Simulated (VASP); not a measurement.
Input of a VASP 6.6.1 run:

File INCAR:

```
SYSTEM = ZnO
PREC = Accurate
ENCUT = 520
EDIFF = 1E-6
ISMEAR = 0
SIGMA = 0.05
LREAL = .False.
LASPH = .True.
NELM = 60
ALGO = Normal
ISIF = 2
LWAVE = .False.
LCHARG = .False.
GGA = PE
NBANDS = 46
```

File KPOINTS:

```
Automatic mesh
0
Gamma
  10 10 10
  0 0 0
```

POSCAR

```
ZnO
1.0
   -3.2794753231      0.0000000000      0.0000000000
    0.0000000001      5.6802178818      0.0000000000
    1.6397376615     -2.8401089409     -5.2931304593
Zn O
4 4
Direct
    0.9992486561      0.3325819894      0.9984973122
    0.4992486561      0.8325819894      0.9984973122
    0.2492486561      0.9159153228      0.4984973122
    0.7492486561      0.4159153228      0.4984973122
    0.8097013439      0.1430346772      0.6194026878
    0.3097013439      0.6430346772      0.6194026878
    0.0597013439      0.7263680106      0.1194026878
    0.5597013439      0.2263680106      0.1194026878
```

Potentials or basis: VASP PAW PBE potentials, release 64 (Zn, O).

Launch:

```sh
$ cat potpaw_PBE.64/Zn/POTCAR potpaw_PBE.64/O/POTCAR > POTCAR
$ mpirun -np 1 vasp_std > vasp.out
```

(1) Predict the band gap on the k mesh.

(2) Estimate the pressure.

Answers

(1) 0.73 eV.

(2) 0.9 GPa.

Time and hardware: the PBE single point behind this (8 atoms in its input) took 16 min of wall time on one MPI rank of virtual AMD Turin. The host was shared with other jobs.
